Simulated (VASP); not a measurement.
# Au (P6_3/mmc) in VASP: notebook, part 2 of 2

VASP 6.6.1. Earlier steps stand in the parts before.

### Step 3. Single point, PBE (16.54 Å³/atom)

This run uses another cell than the first one, of 16.54 Å³/atom.

INCAR reads:

```
  PREC = Accurate
  ENCUT = 520
  EDIFF = 1E-7
  ISMEAR = -1
  SIGMA = 0.1
  LREAL = F
  LASPH = T
  NELM = 80
  ALGO = Normal
  ISIF = 2
  LWAVE = F
  LCHARG = F
  GGA = PE
  NBANDS = 30
```

KPOINTS reads:

```
regular mesh
0
Gamma
  16 16 5
```

POSCAR reads:

```
Au
1.0
    2.8379983289      0.0000000000      0.0000000000
   -1.4189991644      2.4577786487      0.0000000000
    0.0000000000      0.0000000000      9.4871442036
Au
4
Direct
    1.0000000000      1.0000000000      0.0000000000
    1.0000000000      0.0000000000      0.5000000000
    0.3333333333      0.6666666667      0.2500000000
    0.6666666667      0.3333333333      0.7500000000
```

Potentials or basis: VASP PAW PBE potentials, release 64 (Au).

Run with:

```
$ cat potpaw_PBE.64/Au/POTCAR > POTCAR
$ mpirun -np 1 vasp_std > vasp.out
```

OUTCAR:

```text
PREC = Accurate
   ENCUT = 520
   EDIFF = 1E-7
   ISMEAR = -1
   LREAL = F
   LASPH = T
   NELM = 80
   ISIF = 2
   GGA = PE

 ion  position               nearest neighbor table
   1  0.000  0.000  0.000-   3 2.88   4 2.88   3 2.88   4 2.88   4 2.88   3 2.88
   2  0.000  0.000  0.500-   3 2.88   4 2.88   3 2.88   4 2.88   4 2.88   3 2.88
   3  0.333  0.667  0.250-   1 2.88   2 2.88   1 2.88   2 2.88   1 2.88   2 2.88
   4  0.667  0.333  0.750-   1 2.88   2 2.88   1 2.88   2 2.88   1 2.88   2 2.88

  LATTYP: Found a hexagonal cell.
 ALAT       =     2.8379983289
 C/A-ratio  =     3.3428998555

  Lattice vectors:

 A1 = (   2.8379983289,   0.0000000000,   0.0000000000)
 A2 = (  -1.4189991644,   2.4577786487,   0.0000000000)
 A3 = (   0.0000000000,   0.0000000000,   9.4871442036)

Analysis of symmetry for initial positions (statically):
=====================================================================
 Subroutine PRICEL returns:
 Original cell was already a primitive cell.

 Routine SETGRP: Setting up the symmetry group for a
 hexagonal supercell.

 Subroutine GETGRP returns: Found 24 space group operations
 (whereof 12 operations were pure point group operations)
 out of a pool of 24 trial point group operations.

The static configuration has the point symmetry D_3d.
 The point group associated with its full space group is D_6h.

Analysis of symmetry for dynamics (positions and initial velocities):
=====================================================================
 Subroutine PRICEL returns:
 Original cell was already a primitive cell.

 Routine SETGRP: Setting up the symmetry group for a
 hexagonal supercell.

 Subroutine GETGRP returns: Found 24 space group operations
 (whereof 12 operations were pure point group operations)
 out of a pool of 24 trial point group operations.

The dynamic configuration has the point symmetry D_3d.
 The point group associated with its full space group is D_6h.

 Subroutine INISYM returns: Found 24 space group operations
 (whereof 12 operations are pure point group operations),
 and found     1 'primitive' translations

----------------------------------------------------------------------------------------

                                     Primitive cell

  volume of cell :      66.1745

  direct lattice vectors                    reciprocal lattice vectors
     2.837998329  0.000000000  0.000000000     0.352361025  0.203435733  0.000000000
    -1.418999164  2.457778649  0.000000000     0.000000000  0.406871465  0.000000000
     0.000000000  0.000000000  9.487144204     0.000000000  0.000000000  0.105405797

  length of vectors
     2.837998329  2.837998329  9.487144204     0.406871465  0.406871465  0.105405797

  position of ions in fractional coordinates (direct lattice)
     0.000000000  0.000000000  0.000000000
     0.000000000  0.000000000  0.500000000
     0.333333333  0.666666667  0.250000000
     0.666666667  0.333333333  0.750000000

  ion indices of the primitive-cell ions
   primitive index   ion index
                 1           1
                 2           2
                 3           3
                 4           4

----------------------------------------------------------------------------------------

 KPOINTS: regular mesh

Automatic generation of k-mesh.
 Grid dimensions read from file:
 generate k-points for:   16   16    5

 Generating k-lattice:

  Cartesian coordinates                     Fractional coordinates (reciprocal lattice)
     0.022022564  0.012714733  0.000000000     0.062500000 -0.000000000  0.000000000
     0.000000000  0.025429467  0.000000000     0.000000000  0.062500000  0.000000000
     0.000000000  0.000000000  0.021081159     0.000000000  0.000000000  0.200000000

  Length of vectors
     0.025429467  0.025429467  0.021081159

  Shift w.r.t. Gamma in fractional coordinates (k-lattice)
     0.000000000  0.000000000  0.000000000

 Subroutine IBZKPT returns following result:
 ===========================================

 Found     90 irreducible k-points:

 Following reciprocal coordinates:
            Coordinates               Weight
  0.000000  0.000000  0.000000      1.000000
  0.062500 -0.000000  0.000000      6.000000
  0.125000 -0.000000  0.000000      6.000000
  0.187500 -0.000000  0.000000      6.000000
  0.250000 -0.000000  0.000000      6.000000
  0.312500  0.000000  0.000000      6.000000
[... 16 lines left out ...]
  0.187500  0.187500  0.000000      6.000000
  0.250000  0.187500  0.000000     12.000000
 [... further k-points ...]
   k-points           NKPTS =     90   k-points in BZ     NKDIM =     90   number of bands    NBANDS=     30
   number of dos      NEDOS =    301   number of ions     NIONS =      4
   total plane-waves  NPLWV =  41472
   dimension x,y,z NGX =    24 NGY =   24 NGZ =   72
   dimension x,y,z NGXF=    48 NGYF=   48 NGZF=  144
   ions per type =               4
   NGX,Y,Z   is equivalent  to a cutoff of  14.06, 14.06, 12.62 a.u.
   NGXF,Y,Z  is equivalent  to a cutoff of  28.12, 28.12, 25.23 a.u.
 SYSTEM =  unknown system
   PREC   = accura    normal or accurate (medium, high low for compatibility)
   ISTART =      0    job   : 0-new  1-cont  2-samecut
   ICHARG =      2    charge: 1-file 2-atom 10-const
   ISPIN  =      1    spin polarized calculation?
   LNONCOLLINEAR =      F non collinear calculations
   LSORBIT =      F    spin-orbit coupling
   LASPH  =      T    aspherical Exc in radial PAW
   ENCUT  =  520.0 eV  38.22 Ry    6.18 a.u.   5.28  5.28 17.64*2*pi/ulx,y,z
   NELM   =     80;   NELMIN=  2; NELMDL= -5     # of ELM steps
   EDIFF  = 0.1E-06   stopping-criterion for ELM
   LREAL  =      F    real-space projection
   EDIFFG = 0.1E-05   stopping-criterion for IOM
   NSW    =      0    number of steps for IOM
   IBRION =     -1    ionic relax: 0-MD 1-quasi-New 2-CG
   NFREE  =      0    steps in history (QN), initial steepest desc. (CG)
   ISIF   =      2    stress and relaxation
   ISYM   =      2    0-nonsym 1-usesym 2-fastsym
   POTIM  = 0.5000    time-step for ionic-motion
   TEBEG  =    0.0;   TEEND  =   0.0 temperature during run
   PSTRESS=    0.0 pullay stress
   NELECT =      44.0000    total number of electrons
   NUPDOWN=      -1.0000    fix difference up-down
   EMIN   =  10.00;   EMAX   =-10.00  energy-range for DOS
   EFERMI =   0.00;   METHOD = LEGACY
   ISMEAR =    -1;   SIGMA  =   0.10  broadening in eV -4-tet -1-fermi 0-gaus
   EFERMI_NEDOS =   21; number of points for ismear=-14 and -15
   IALGO  =     38    algorithm
   IMIX   =      4    mixing-type and parameters
     AMIX     =   0.40;   BMIX     =  1.00
     AMIX_MAG =   1.60;   BMIX_MAG =  1.00
  volume/ion in A,a.u.               =      16.54       111.64
  Fermi-wavevector in a.u.,A,eV,Ry     =   1.428879  2.700191 27.778967  2.041696
  Thomas-Fermi vector in A             =   2.548893
   LORBIT       =      0    0 simple, 1 ext, 2 COOP (PROOUT), +10 PAW based schemes
   GGA     = PE    functional components
   LHFCALC =     F    Hartree Fock is set to
   AEXX    =    0.0000 exact exchange contribution
   IVDW    =     0    specifies the selected vdW correction
   LEPSILON=     F    determine dielectric tensor
   LRPA    =     F    only Hartree local field effects (RPA)
 non-spin polarized calculation
  energy-cutoff  :      520.00
  volume of cell :       66.17
 maximum number of plane-waves:      1799
 NGX is ok and might be reduce to    24

 number of electron      43.9999999 magnetization

 Free energy of the ion-electron system (eV)
  ---------------------------------------------------
  ext. energy  EPLUGINS =         0.00000000
  ---------------------------------------------------
  free energy    TOTEN  =       -12.64562270 eV

  energy without entropy =      -12.60400019  energy(sigma->0) =      -12.62481144

 E-fermi :   9.9662     XC(G=0): -12.8956

 val. band max:        9.9345781804   @ k =   0.2500   0.2500   0.4000
 cond. band min:      10.0135807097   @ k =   0.1250  -0.0000   0.2000
 fundamental gap:      0.0790025293
 Fermi energy:         9.9661614954

 k-point     1 :       0.0000    0.0000    0.0000
  band No.  band energies     occupation
      1      -0.1978      2.00000
      2       1.5504      2.00000
      3       1.5604      2.00000
      4       2.3130      2.00000
      5       4.9231      2.00000
      6       4.9327      2.00000
[... 781 lines left out ...]
     29      18.9709      0.00000
     30      20.4735      0.00000

 [... further k-points ...]
[... 5 lines left out ...]
  --------------------------------------------------------------------------------------
  -------------------------------------------------------------------------------------
  Total        6.2149735      6.2149735      5.6088822      0.0000000      0.0000000      0.0000000
  in kB      150.4733050    150.4733050    135.7989771      0.0000000      0.0000000      0.0000000
  external PRESSURE =     145.5818624 kB  Pullay stress =       0.0000000 kB

 VOLUME and BASIS-vectors are now :
 -----------------------------------------------------------------------------
  energy-cutoff  :      520.00
  volume of cell :       66.17
      direct lattice vectors                 reciprocal lattice vectors
     2.837998329  0.000000000  0.000000000     0.352361025  0.203435733  0.000000000
    -1.418999164  2.457778649  0.000000000     0.000000000  0.406871465  0.000000000
     0.000000000  0.000000000  9.487144204     0.000000000  0.000000000  0.105405797

 POSITION                                       TOTAL-FORCE (eV/Angst)
 -----------------------------------------------------------------------------------
      0.00000      0.00000      0.00000         0.000000      0.000000     -0.000000
      0.00000      0.00000      4.74357         0.000000      0.000000     -0.000000
     -0.00000      1.63852      2.37179        -0.000000      0.000000     -0.000000
      1.41900      0.81926      7.11536         0.000000      0.000000      0.000000
 -----------------------------------------------------------------------------------
    total drift:                               -0.000000      0.000000      0.000000

  FREE ENERGIE OF THE ION-ELECTRON SYSTEM (eV)
  ---------------------------------------------------
  free  energy   TOTEN  =       -12.6456227001 eV

  energy  without entropy=      -12.6040001899  energy(sigma->0) =      -12.62481144
```

OSZICAR:

```text
N       E                     dE             d eps       ncg     rms          rms(c)
DAV:   1     0.291669245093E+03    0.29167E+03   -0.22965E+04  5440   0.143E+03
DAV:   2    -0.667112952716E+01   -0.29834E+03   -0.28346E+03  5738   0.325E+02
DAV:   3    -0.136793551106E+02   -0.70082E+01   -0.69429E+01  6330   0.502E+01
DAV:   4    -0.137226717409E+02   -0.43317E-01   -0.43308E-01  5832   0.414E+00
DAV:   5    -0.137230642864E+02   -0.39255E-03   -0.39254E-03  6300   0.430E-01    0.206E+01
DAV:   6    -0.127398368248E+02    0.98323E+00   -0.20708E+00  5718   0.104E+01    0.129E+01
DAV:   7    -0.126628993600E+02    0.76937E-01   -0.42386E-01  6000   0.463E+00    0.344E+00
DAV:   8    -0.126456345736E+02    0.17265E-01   -0.66691E-02  5652   0.181E+00    0.589E-01
DAV:   9    -0.126455935054E+02    0.41068E-04   -0.24459E-04  6222   0.106E-01    0.720E-02
DAV:  10    -0.126456191635E+02   -0.25658E-04   -0.11966E-05  6030   0.281E-02    0.261E-02
DAV:  11    -0.126456226638E+02   -0.35003E-05   -0.19417E-06  6060   0.101E-02    0.163E-03
DAV:  12    -0.126456227001E+02   -0.36315E-07   -0.55391E-08  3804   0.189E-03
   1 F= -.12645623E+02 E0= -.12624811E+02  d E =-.416225E-01
```

Wall time 54 s (1 thread of Intel Xeon 6975P-C (Granite Rapids), shared host); peak memory 0.27 GiB.

What came out:

```yaml
Free_energy: -12.6456 eV
Pressure: 14.6 GPa
Band_gap_on_the_k_mesh: zero (bands 22 and 23 overlap by 5.32 eV)
```

Caveat: the cell stands under pressure; spin-orbit coupling is left out, which moves the levels of the heavy elements.

### Step 4. Single point, PBE (17.26 Å³/atom)

This run uses another cell than the first one, of 17.26 Å³/atom.

INCAR reads:

```
ALGO     = Normal         # electronic algorithm
EDIFF    = 1E-6           # SCF threshold, eV
ENCUT    = 520            # plane-wave cutoff, eV
GGA      = PE             # functional
ISIF     = 2              # what is computed and relaxed
ISMEAR   = -1             # smearing method
LASPH    = T              # aspherical terms in the spheres
LCHARG   = F              # write CHGCAR
LREAL    = F              # projectors in reciprocal space
LWAVE    = F              # write WAVECAR
NBANDS   = 30             # bands
NELM     = 60             # most SCF steps
PREC     = Accurate       # precision mode
SIGMA    = 0.1            # smearing width, eV
```

KPOINTS reads:

```
k-points
0
Gamma
  16 16 5
```

POSCAR reads:

```
Au
1.0
    2.8785466405      0.0000000000      0.0000000000
   -1.4392733202      2.4928945166      0.0000000000
    0.0000000000      0.0000000000      9.6226931485
Au
4
Direct
    1.0000000000      1.0000000000      0.0000000000
    1.0000000000      0.0000000000      0.5000000000
    0.3333333333      0.6666666667      0.2500000000
    0.6666666667      0.3333333333      0.7500000000
```

Run with:

```
$ cat potpaw_PBE.64/Au/POTCAR > POTCAR
$ mpirun -np 1 vasp_std > vasp.out
```

It took 51 s on 1 thread of Intel Xeon 6975P-C (Granite Rapids), shared host; peak memory 0.28 GiB.

The run converged. Its results:

| Property | Result |
| --- | --- |
| Free energy | -12.8308 eV |
| Pressure | 6.2 GPa |
| Band gap on the k mesh | zero (bands 22 and 23 overlap by 5.15 eV) |

Stress tensor (GPa, compression positive):
```
6.53 0.00 0.00
0.00 6.53 0.00
0.00 0.00 5.49
```

Levels at points of the mesh, in eV from the Fermi level:
```csv
k point,band 20,band 21,band 22,band 23,band 24,band 25,band 26,band 27
"(0.00, 0.00, 0.00)",-2.62,-2.62,-2.06,-2.06,-1.03,2.71,10.60,10.69
"(0.50, 0.00, 0.00)",-1.69,-0.47,0.32,1.15,1.45,3.64,3.85,6.05
```

Caveat: the cell stands under pressure; spin-orbit coupling is left out, which moves the levels of the heavy elements.

### Step 5. Single point, PBE

This run uses another cell than the first one, of 17.98 Å³/atom.

INCAR reads:

```
ALGO = Normal
EDIFF = 1E-6
ENCUT = 520
GGA = PE
ISIF = 2
ISMEAR = -1
LASPH = True
LCHARG = False
LREAL = False
LWAVE = False
NBANDS = 30
NELM = 100
PREC = Accurate
SIGMA = 0.1
```

KPOINTS is that of step 4.

POSCAR reads:

```
Au
1.0
    2.9179836868      0.0000000000      0.0000000000
   -1.4589918434      2.5270480006      0.0000000000
    0.0000000000      0.0000000000      9.7545272451
Au
4
Direct
    1.0000000000      1.0000000000      0.0000000000
    1.0000000000      0.0000000000      0.5000000000
    0.3333333333      0.6666666667      0.2500000000
    0.6666666667      0.3333333333      0.7500000000
```

Run with:

```
$ cat potpaw_PBE.64/Au/POTCAR > POTCAR
$ mpirun -np 1 vasp_std > vasp.out
```

It took 57 s on 1 thread of Intel Xeon 6975P-C (Granite Rapids), shared host; peak memory 0.29 GiB.

The run converged. Its results:

```yaml
Free_energy: -12.8844 eV
Pressure: -0.2 GPa
Band_gap_on_the_k_mesh: zero (bands 22 and 23 overlap by 5.00 eV)
```

Stress tensor (GPa, compression positive):
```
 0.06  0.00  0.00
 0.00  0.06  0.00
 0.00  0.00 -0.63
```

Levels at points of the mesh, in eV from the Fermi level:
```csv
k point,band 19,band 20,band 21,band 22,band 23,band 24,band 25,band 26,band 27,band 28
"(0.00, 0.00, 0.00)",-2.79,-2.54,-2.54,-2.02,-2.02,-0.83,2.52,10.35,10.41,14.46
"(0.50, 0.00, 0.00)",-1.70,-1.67,-0.31,0.47,1.10,1.40,3.44,3.66,5.92,6.73
```

Caveat: spin-orbit coupling is left out, which moves the levels of the heavy elements.

### Step 6. Single point, PBE (18.70 Å³/atom)

This run uses another cell than the first one, of 18.70 Å³/atom.

INCAR reads:

```
PREC     = Accurate       # precision mode
ENCUT    = 520            # plane-wave cutoff, eV
EDIFF    = 1E-6           # SCF threshold, eV
ISMEAR   = -1             # smearing method
SIGMA    = 0.1            # smearing width, eV
LREAL    = False          # projectors in reciprocal space
LASPH    = True           # aspherical terms in the spheres
NELM     = 100            # most SCF steps
ALGO     = Normal         # electronic algorithm
ISIF     = 2              # what is computed and relaxed
LWAVE    = False          # write WAVECAR
LCHARG   = False          # write CHGCAR
GGA      = PE             # functional
NBANDS   = 30             # bands
```

KPOINTS reads:

```
Automatic mesh
0
Gamma
  16 16 5
```

POSCAR reads:

```
Au
1.0
    2.9563826125      0.0000000000      0.0000000000
   -1.4781913062      2.5603024458      0.0000000000
    0.0000000000      0.0000000000      9.8828910082
Au
4
Direct
    1.0000000000      1.0000000000      0.0000000000
    1.0000000000      0.0000000000      0.5000000000
    0.3333333333      0.6666666667      0.2500000000
    0.6666666667      0.3333333333      0.7500000000
```

Potentials or basis: VASP PAW PBE potentials, release 64 (Au).

Run with:

```
$ cat potpaw_PBE.64/Au/POTCAR > POTCAR
$ mpirun -np 1 vasp_std > vasp.out
```

Run time: 60 s. Hardware: 1 thread of Intel Xeon 6975P-C (Granite Rapids), shared host; peak memory 0.3 GiB.

The run converged. Its results:

- Free energy: -12.8385 eV
- Pressure: -5.0 GPa
- Band gap on the k mesh: zero (bands 22 and 23 overlap by 4.86 eV)

Stress tensor (GPa, compression positive):
```
-4.83  0.00  0.00
 0.00 -4.83  0.00
 0.00  0.00 -5.23
```

Levels at points of the mesh, in eV from the Fermi level:
| k point | band 21 | band 22 | band 23 | band 24 | band 25 | band 26 |
| --- | --- | --- | --- | --- | --- | --- |
| (0.00, 0.00, 0.00) | -2.47 | -1.98 | -1.98 | -0.65 | 2.34 | 10.11 |
| (0.50, 0.00, 0.00) | -0.17 | 0.59 | 1.05 | 1.35 | 3.24 | 3.48 |

Caveat: the cell stands under tension; spin-orbit coupling is left out, which moves the levels of the heavy elements.

### Step 7. The runs side by side

```tsv
cell	gap on the mesh (eV)	pressure (GPa)
a = 2.796, b = 2.796, c = 9.348 Å, angles 90.0, 90.0, 120.0°, 4 atoms	none	25.5
a = 2.838, b = 2.838, c = 9.487 Å, angles 90.0, 90.0, 120.0°, 4 atoms	none	14.6
a = 2.879, b = 2.879, c = 9.623 Å, angles 90.0, 90.0, 120.0°, 4 atoms	none	6.2
a = 2.918, b = 2.918, c = 9.755 Å, angles 90.0, 90.0, 120.0°, 4 atoms	none	-0.2
a = 2.956, b = 2.956, c = 9.883 Å, angles 90.0, 90.0, 120.0°, 4 atoms	none	-5.0
```

Alike in all rows: task single point; level PBE; potentials or basis VASP PAW PBE potentials, release 64 (Au); no spin polarisation; k mesh 16 × 16 × 5; cutoff (eV) 520; smearing fermi-dirac 0.1 eV.

Caveats: spin-orbit coupling is left out, which moves the levels of the heavy elements; the cell stands under pressure (at least some runs); the cell stands under tension (at least some runs).

Total energies depend on the potentials used, so only differences within one code and one set of settings carry meaning.

The gap in the log of VASP goes by the Fermi energy; the results here count the filled bands.